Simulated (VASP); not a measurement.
# Ca (I4/mmm) in VASP: notebook

Ca is run at these levels: r2SCAN; tasks: single point, relaxation of shape and atoms at fixed volume.

Program: VASP 6.6.1. These are calculated values, not measurements. Logs are shortened: lines on timing, memory, paths and dates and some standing lists are left out, and cuts for length are marked.

## 1. The cell of the first run

Symmetry: I4/mmm, No. 139, tetragonal system. Conventional cell: a = 4.386 Å, b = 4.386 Å, c = 4.367 Å, α = 90.00°, β = 90.00°, γ = 90.00°. Ca (site symmetry 4/mmm) has 14 Ca at 3.79 to 4.39 Å within 5.0 Å.

This isn't the form of Ca at room conditions, which is fcc.

## 2. Single point, r2SCAN (42.01 Å³/atom)

The input, POSCAR:

```
Ca
1.0
   -2.1932468212      2.1932468212      2.1835114249
    2.1932468212     -2.1932468212      2.1835114249
    2.1932468212      2.1932468212     -2.1835114249
Ca
1
Direct
    0.5000000000      0.5000000000      0.0000000000
```

The input, INCAR.step1:

```
SYSTEM = Ca
PREC = Accurate
ENCUT = 520
ISMEAR = 0
SIGMA = 0.1
LREAL = .FALSE.
LASPH = .TRUE.
NELM = 60
NBANDS = 11
GGA = PE
ALGO = Normal
EDIFF = 1E-4
LWAVE = .TRUE.
LCHARG = .FALSE.
```

The input, INCAR.step2:

```
SYSTEM = Ca
PREC = Accurate
ENCUT = 520
EDIFF = 1E-7
ISMEAR = 0
SIGMA = 0.1
LREAL = .FALSE.
LASPH = .TRUE.
NELM = 60
ALGO = Normal
ISIF = 2
LWAVE = .FALSE.
LCHARG = .FALSE.
METAGGA = R2SCAN
LMIXTAU = .TRUE.
NBANDS = 11
ISTART = 1
```

The input, KPOINTS:

```
regular mesh
0
G
  14 14 14
  0 0 0
```

Potentials or basis: VASP PAW PBE potentials, release 64 (Ca_sv).

Started as:

```
cat potpaw_PBE.64/Ca_sv/POTCAR > POTCAR
cp INCAR.step1 INCAR
mpirun -np 1 vasp_std > vasp.out
cp INCAR.step2 INCAR
mpirun -np 1 vasp_std > vasp.out
```

OUTCAR:

```text
SYSTEM = Ca
   PREC = Accurate
   ENCUT = 520
   EDIFF = 1E-7
   ISMEAR = 0
   LREAL = .FALSE.
   LASPH = .TRUE.
   NELM = 60
   ISIF = 2
   METAGGA = R2SCAN
   ISTART = 1

 ion  position               nearest neighbor table
   1  0.500  0.500  0.000-

  LATTYP: Found a body centered tetragonal cell.
 ALAT       =     4.3864936424
 C/A-ratio  =     0.9955611944

  Lattice vectors:

 A1 = (  -2.1932468212,   2.1932468212,   2.1835114249)
 A2 = (   2.1932468212,  -2.1932468212,   2.1835114249)
 A3 = (   2.1932468212,   2.1932468212,  -2.1835114249)

Analysis of symmetry for initial positions (statically):
=====================================================================
 Subroutine PRICEL returns:
 Original cell was already a primitive cell.

 Routine SETGRP: Setting up the symmetry group for a
 body centered tetragonal supercell.

 Subroutine GETGRP returns: Found 16 space group operations
 (whereof 16 operations were pure point group operations)
 out of a pool of 16 trial point group operations.

The static configuration has the point symmetry D_4h.

Analysis of symmetry for dynamics (positions and initial velocities):
=====================================================================
 Subroutine PRICEL returns:
 Original cell was already a primitive cell.

 Routine SETGRP: Setting up the symmetry group for a
 body centered tetragonal supercell.

 Subroutine GETGRP returns: Found 16 space group operations
 (whereof 16 operations were pure point group operations)
 out of a pool of 16 trial point group operations.

The dynamic configuration has the point symmetry D_4h.

 Subroutine INISYM returns: Found 16 space group operations
 (whereof 16 operations are pure point group operations),
 and found     1 'primitive' translations

----------------------------------------------------------------------------------------

                                     Primitive cell

  volume of cell :      42.0137

  direct lattice vectors                    reciprocal lattice vectors
    -2.193246821  2.193246821  2.183511425     0.000000000  0.227972518  0.228988955
     2.193246821 -2.193246821  2.183511425     0.227972518  0.000000000  0.228988955
     2.193246821  2.193246821 -2.183511425     0.227972518  0.227972518  0.000000000

  length of vectors
     3.793202523  3.793202523  3.793202523     0.323121356  0.323121356  0.322401827

  position of ions in fractional coordinates (direct lattice)
     0.500000000  0.500000000  0.000000000

  ion indices of the primitive-cell ions
   primitive index   ion index
                 1           1

----------------------------------------------------------------------------------------

 KPOINTS: regular mesh

Automatic generation of k-mesh.
 Grid dimensions read from file:
 generate k-points for:   14   14   14

 Generating k-lattice:

  Cartesian coordinates                     Fractional coordinates (reciprocal lattice)
     0.000000000  0.016283751  0.016356354     0.071428571 -0.000000000  0.000000000
     0.016283751  0.000000000  0.016356354    -0.000000000  0.071428571  0.000000000
     0.016283751  0.016283751  0.000000000     0.000000000  0.000000000  0.071428571

  Length of vectors
     0.023080097  0.023080097  0.023028702

  Shift w.r.t. Gamma in fractional coordinates (k-lattice)
     0.000000000  0.000000000  0.000000000

 Subroutine IBZKPT returns following result:
 ===========================================

 Found    244 irreducible k-points:

 Following reciprocal coordinates:
            Coordinates               Weight
  0.000000  0.000000  0.000000      1.000000
  0.071429 -0.000000  0.000000      8.000000
  0.142857  0.000000 -0.000000      8.000000
  0.214286  0.000000 -0.000000      8.000000
  0.285714  0.000000 -0.000000      8.000000
  0.357143  0.000000 -0.000000      8.000000
[... 16 lines left out ...]
  0.214286  0.142857  0.000000     16.000000
  0.285714  0.142857 -0.000000     16.000000
 [... further k-points ...]
   k-points           NKPTS =    244   k-points in BZ     NKDIM =    244   number of bands    NBANDS=     11
   number of dos      NEDOS =    301   number of ions     NIONS =      1
   total plane-waves  NPLWV =  21952
   dimension x,y,z NGX =    28 NGY =   28 NGZ =   28
   dimension x,y,z NGXF=    56 NGYF=   56 NGZF=   56
   ions per type =               1
   NGX,Y,Z   is equivalent  to a cutoff of  12.27, 12.27, 12.27 a.u.
   NGXF,Y,Z  is equivalent  to a cutoff of  24.54, 24.54, 24.54 a.u.
 SYSTEM =  Ca
   PREC   = accura    normal or accurate (medium, high low for compatibility)
   ISTART =      1    job   : 0-new  1-cont  2-samecut
   ICHARG =      0    charge: 1-file 2-atom 10-const
   ISPIN  =      1    spin polarized calculation?
   LNONCOLLINEAR =      F non collinear calculations
   LSORBIT =      F    spin-orbit coupling
   LASPH  =      T    aspherical Exc in radial PAW
   ENCUT  =  520.0 eV  38.22 Ry    6.18 a.u.   7.05  7.05  7.05*2*pi/ulx,y,z
   NELM   =     60;   NELMIN=  2; NELMDL=  0     # of ELM steps
   EDIFF  = 0.1E-06   stopping-criterion for ELM
   LREAL  =      F    real-space projection
   EDIFFG = 0.1E-05   stopping-criterion for IOM
   NSW    =      0    number of steps for IOM
   IBRION =     -1    ionic relax: 0-MD 1-quasi-New 2-CG
   NFREE  =      0    steps in history (QN), initial steepest desc. (CG)
   ISIF   =      2    stress and relaxation
   ISYM   =      2    0-nonsym 1-usesym 2-fastsym
   POTIM  = 0.5000    time-step for ionic-motion
   TEBEG  =    0.0;   TEEND  =   0.0 temperature during run
   PSTRESS=    0.0 pullay stress
   NELECT =      10.0000    total number of electrons
   NUPDOWN=      -1.0000    fix difference up-down
   EMIN   =  10.00;   EMAX   =-10.00  energy-range for DOS
   EFERMI =   0.00;   METHOD = LEGACY
   ISMEAR =     0;   SIGMA  =   0.10  broadening in eV -4-tet -1-fermi 0-gaus
   EFERMI_NEDOS =   21; number of points for ismear=-14 and -15
   IALGO  =     38    algorithm
   IMIX   =      4    mixing-type and parameters
     AMIX     =   0.40;   BMIX     =  1.00
     AMIX_MAG =   1.60;   BMIX_MAG =  1.00
  volume/ion in A,a.u.               =      42.01       283.52
  Fermi-wavevector in a.u.,A,eV,Ry     =   1.014561  1.917242 14.004929  1.029333
  Thomas-Fermi vector in A             =   2.147795
   LORBIT       =      0    0 simple, 1 ext, 2 COOP (PROOUT), +10 PAW based schemes
   METAGGA = R2SCAN    functional components
   LHFCALC =     F    Hartree Fock is set to
   AEXX    =    0.0000 exact exchange contribution
   IVDW    =     0    specifies the selected vdW correction
   LEPSILON=     F    determine dielectric tensor
   LRPA    =     F    only Hartree local field effects (RPA)
 non-spin polarized calculation
 Gauss-broadening in eV      SIGMA  =   0.10
  energy-cutoff  :      520.00
  volume of cell :       42.01
 maximum number of plane-waves:      1149
   NGX = 15   NGY = 15   NGZ = 15

 number of electron      10.0000003 magnetization

 Free energy of the ion-electron system (eV)
  ---------------------------------------------------
  ext. energy  EPLUGINS =         0.00000000
  ---------------------------------------------------
  free energy    TOTEN  =        -7.01605224 eV

  energy without entropy =       -7.00845294  energy(sigma->0) =       -7.01225259

 E-fermi :   2.0655     XC(G=0):  -8.2324

 val. band max:        2.0638275972   @ k =  -0.2857  -0.4286   0.1429
 cond. band min:       2.0664954328   @ k =  -0.4286  -0.4286   0.4286
 fundamental gap:      0.0026678356
 Fermi energy:         2.0655038995

 k-point     1 :       0.0000    0.0000    0.0000
  band No.  band energies     occupation
      1     -41.7570      2.00000
      2     -21.7830      2.00000
      3     -21.7823      2.00000
      4     -21.7822      2.00000
      5      -2.2749      2.00000
      6       4.7216      0.00000
      7       4.7429      0.00000
      8       4.7429      0.00000
      9       5.8223      0.00000
     10       5.8491      0.00000
     11      12.8376      0.00000

 k-point     2 :       0.0714   -0.0000    0.0000
  band No.  band energies     occupation
      1     -41.7562      2.00000
      2     -21.7902      2.00000
      3     -21.7847      2.00000
      4     -21.7825      2.00000
      5      -2.1766      2.00000
      6       4.6662      0.00000
      7       4.7007      0.00000
      8       4.8062      0.00000
      9       5.7629      0.00000
     10       5.8318      0.00000
     11      12.7387      0.00000

 k-point     3 :       0.1429    0.0000   -0.0000
  band No.  band energies     occupation
      1     -41.7540      2.00000
      2     -21.8114      2.00000
      3     -21.7916      2.00000
      4     -21.7826      2.00000
      5      -1.8865      2.00000
      6       4.4929      0.00000
      7       4.5128      0.00000
      8       5.0213      0.00000
      9       5.6403      0.00000
     10       5.8397      0.00000
     11      12.1887      0.00000

 k-point     4 :       0.2143    0.0000   -0.0000
  band No.  band energies     occupation
      1     -41.7508      2.00000
      2     -21.8418      2.00000
      3     -21.8017      2.00000
      4     -21.7826      2.00000
      5      -1.4197      2.00000
      6       4.1164      0.00000
      7       4.2617      0.00000
      8       5.3659      0.00000
      9       5.6241      0.00000
     10       5.8709      0.00000
     11      11.1234      0.00000
[... 239 lines left out ...]
 k-point    22 :       0.1429    0.1429    0.0000
  band No.  band energies     occupation
      1     -41.7491      2.00000
      2     -21.8552      2.00000
      3     -21.8028      2.00000
      4     -21.7895      2.00000
      5      -1.1460      2.00000
      6       3.9569      0.00000
      7       4.1108      0.00000
      8       5.4980      0.00000
      9       5.5672      0.00000
     10       6.0008      0.00000
     11      11.0493      0.00000

 k-point    23 :       0.2143    0.1429    0.0000
  band No.  band energies     occupation
      1     -41.7458      2.00000
      2     -21.8810      2.00000
      3     -21.8152      2.00000
      4     -21.7913      2.00000
      5      -0.5413      2.00000
      6       3.5153      0.00000
      7       3.8731      0.00000
      8       5.5429      0.00000
      9       5.9907      0.00000
     10       6.0762      0.00000
     11       9.8506      0.00000

 k-point    24 :       0.2857    0.1429   -0.0000
  band No.  band energies     occupation
      1     -41.7429      2.00000
      2     -21.9031      2.00000
      3     -21.8282      2.00000
      4     -21.7920      2.00000
      5       0.1712      2.00000
      6       3.0075      0.00000
      7       3.6791      0.00000
      8       5.6349      0.00000
      9       6.1054      0.00000
     10       6.4669      0.00000
     11       8.7870      0.00000

 [... further k-points ...]
[... 5 lines left out ...]
  --------------------------------------------------------------------------------------
  -------------------------------------------------------------------------------------
  Total        0.1669315      0.1669315      0.1645356      0.0000000     -0.0000000      0.0000000
  in kB        6.3658781      6.3658781      6.2745143      0.0000000     -0.0000000      0.0000000
  external PRESSURE =       6.3354235 kB  Pullay stress =       0.0000000 kB

 VOLUME and BASIS-vectors are now :
 -----------------------------------------------------------------------------
  energy-cutoff  :      520.00
  volume of cell :       42.01
      direct lattice vectors                 reciprocal lattice vectors
    -2.193246821  2.193246821  2.183511425     0.000000000  0.227972518  0.228988955
     2.193246821 -2.193246821  2.183511425     0.227972518  0.000000000  0.228988955
     2.193246821  2.193246821 -2.183511425     0.227972518  0.227972518  0.000000000

 POSITION                                       TOTAL-FORCE (eV/Angst)
 -----------------------------------------------------------------------------------
      0.00000      0.00000      2.18351         0.000000     -0.000000     -0.000000
 -----------------------------------------------------------------------------------
    total drift:                                0.000000     -0.000000      0.000000

  FREE ENERGIE OF THE ION-ELECTRON SYSTEM (eV)
  ---------------------------------------------------
  free  energy   TOTEN  =        -7.0160522360 eV

  energy  without entropy=       -7.0084529438  energy(sigma->0) =       -7.01225259
```

Run time: 5.8 min. Hardware: 1 thread of AMD EPYC 7R13 (Zen 3), shared host; peak memory 0.21 GiB.

Results:

| Item | Value |
| --- | --- |
| Free energy | -7.0161 eV |
| Pressure | 0.6 GPa |
| Band gap on the k mesh | zero (bands 5 and 6 overlap by 0.40 eV) |

Caveat: the PAW data sets were made with another functional, which shifts forces and pressure a little.

## 3. Relaxation of shape and atoms at fixed volume, r2SCAN (45.91 Å³/atom)

This run uses another cell than the first one, of 45.91 Å³/atom.

The input, POSCAR:

```
Ca
1.0
   -2.2590831638      2.2590831638      2.2490555326
    2.2590831638     -2.2590831638      2.2490555326
    2.2590831638      2.2590831638     -2.2490555326
Ca
1
Direct
    0.5000000000      0.5000000000      0.0000000000
```

The input, INCAR.step1:

```
SYSTEM = Ca
ALGO = Normal ; EDIFF = 1E-4
ENCUT = 600 ; GGA = PE
ISMEAR = 0 ; LASPH = .TRUE.
LCHARG = .FALSE. ; LREAL = .FALSE.
LWAVE = .TRUE. ; NELM = 80
PREC = Accurate ; SIGMA = 0.1
```

The input, INCAR.step2:

```
SYSTEM = Ca
ALGO = Normal ; EDIFF = 1E-6
EDIFFG = -0.01 ; ENCUT = 600
IBRION = 2 ; ISIF = 4
ISMEAR = 0 ; ISTART = 1
LASPH = .TRUE. ; LCHARG = .FALSE.
LMIXTAU = .TRUE. ; LREAL = .FALSE.
LWAVE = .FALSE. ; METAGGA = R2SCAN
NELM = 80 ; NSW = 50
PREC = Accurate ; SIGMA = 0.1
```

The input, KPOINTS:

```
k-points
0
G
  14 14 14
  0 0 0
```

Potentials or basis: VASP PAW PBE potentials, release 64 (Ca_sv).

Started as:

```
cat potpaw_PBE.64/Ca_sv/POTCAR > POTCAR
cp INCAR.step1 INCAR
mpirun -np 1 vasp_std > vasp.out
cp INCAR.step2 INCAR
mpirun -np 1 vasp_std > vasp.out
```

Run time: 7.6 min. Hardware: 1 thread of Intel Xeon 8259CL, shared host; peak memory 0.28 GiB.

Results (log left out):

```
Free energy             : -7.0143 eV
Pressure after relaxing : -0.9 GPa
Band gap on the k mesh  : zero (bands 5 and 6 overlap by 0.45 eV)
```

Final structure:
```xyz
1
Lattice="-2.2591 2.2591 2.2491 2.2591 -2.2591 2.2491 2.2591 2.2591 -2.2491" Properties=species:S:1:pos:R:3 pbc="T T T"
Ca    0.0000    0.0000    2.2491
```

Levels at points of the mesh, in eV from the Fermi level:
| k point | band 1 | band 2 | band 3 | band 4 | band 5 | band 6 | band 7 | band 8 | band 9 |
| --- | --- | --- | --- | --- | --- | --- | --- | --- | --- |
| (0.00, 0.00, 0.00) | -44.04 | -24.07 | -24.07 | -24.07 | -4.17 | 2.53 | 2.55 | 2.55 | 3.54 |
| (0.50, 0.00, 0.00) | -44.03 | -24.18 | -24.11 | -24.07 | -0.81 | -0.19 | 1.57 | 3.46 | 3.82 |
| (0.50, 0.50, 0.00) | -44.03 | -24.18 | -24.11 | -24.07 | -0.82 | -0.21 | 1.60 | 3.44 | 3.81 |
| (0.50, 0.50, 0.50) | -44.02 | -24.15 | -24.15 | -24.15 | 0.23 | 0.24 | 3.82 | 3.82 | 3.89 |

Caveat: the PAW data sets were made with another functional, which shifts forces and pressure a little.
